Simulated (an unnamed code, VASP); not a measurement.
**Two plane-wave programs on KAlPb3**

The input INCAR:

```
SYSTEM = KAlPb3
PREC = Accurate ; ENCUT = 500
EDIFF = 1E-7 ; ISMEAR = 0
SIGMA = 0.1 ; LREAL = .FALSE.
LASPH = .TRUE. ; NELM = 120
ALGO = Normal ; ISIF = 3
LWAVE = .FALSE. ; LCHARG = .FALSE.
GGA = PE ; IBRION = 2
NSW = 90 ; EDIFFG = -0.04
GGA_COMPAT = .FALSE. ; NELMIN = 4
```

KPOINTS

```
Automatic mesh
0
G
  4 4 4
  0 0 0
```

File POSCAR:

```
KAlPb3
1.0
    5.1515277535      0.0000000000      0.0000000000
    0.0000000000      5.1515277535      0.0000000000
    0.0000000000      0.0000000000      5.1515277535
K Al Pb
1 1 3
Direct
    0.5000000000      0.5000000000      0.5000000000
    0.0000000000      0.0000000000      0.0000000000
    0.0000000000      0.5000000000      0.5000000000
    0.5000000000      0.0000000000      0.5000000000
    0.5000000000      0.5000000000      0.0000000000
```

Input for the unnamed code:

```yaml
crystal:
  lattice:
    - [5.1515277535, 0.0, 0.0]
    - [0.0, 5.1515277535, 0.0]
    - [0.0, 0.0, 5.1515277535]
  atoms:
    - { symbol: K, position: [0.5, 0.5, 0.5] }
    - { symbol: Al, position: [0.0, 0.0, 0.0] }
    - { symbol: Pb, position: [0.0, 0.5, 0.5] }
    - { symbol: Pb, position: [0.5, 0.0, 0.5] }
    - { symbol: Pb, position: [0.5, 0.5, 0.0] }
basis:
  ecutwfc: 420
kpoints:
  mp_grid: { grid: [4, 4, 4] }
hamiltonian:
  xc: pbe
scf:
  occupations: { method: gaussian, width: 0.1 }
  lower_state_search: "off"
output:
  forces: true
  stress: true
  eigenvalues: true
relax:
  adjacent_minimum: "off"
  f_tol: 0.04
  max_steps: 70
  cell: { stress_tol: 0.4 }
```

Alike in both runs: task relaxation of cell and atoms; functional PBE; k mesh 4 × 4 × 4; occupations gaussian, width 0.1 eV; no spin polarisation.

|  | VASP | unnamed code |
| --- | --- | --- |
| version | VASP 6.6.1 | unnamed code |
| potentials or method | VASP PAW PBE potentials, release 64 (K_sv, Al, Pb_d), cutoff 500 eV | scalar-relativistic, plane waves, PAW |
| valence electrons in the cell | 54 | 54 |

|  | VASP | unnamed code | unnamed code less VASP |
| --- | --- | --- | --- |
| gap on the k mesh at the Fermi level, each at its own relaxed structure (eV) | none | none | - |
| relaxed volume (Å³/atom) | 42.37 | 42.05 | -0.315 |
| relaxed cell length with the largest relative difference (Å) | 5.961 | 5.946 | -0.0148 |

A gap of «none» marks a metal or a gap that the smearing closes.

Spin-orbit coupling is off throughout. Noted on VASP's run: the volume moved by over 15 %.

How long it took:

|  | unnamed code | VASP |
| --- | --- | --- |
| wall time | 24 s | not given |
| run on | 1 thread | 1 core |
| processor | Arm Neoverse V2 | Intel Xeon 8259CL |
| launch command | `dft run input.yaml --threads 1 --pin off --max-ram 2560MiB --backend cpu --events-out ev --progress --plain --runs-dir out` | `mpirun -np 1 vasp_std > vasp.out` |

Each run was timed once on a host shared with other jobs, which can slow it. The unnamed code's time covers its whole relaxation, of 7 steps. The unnamed code was a development build. These times show the scale of the cost.
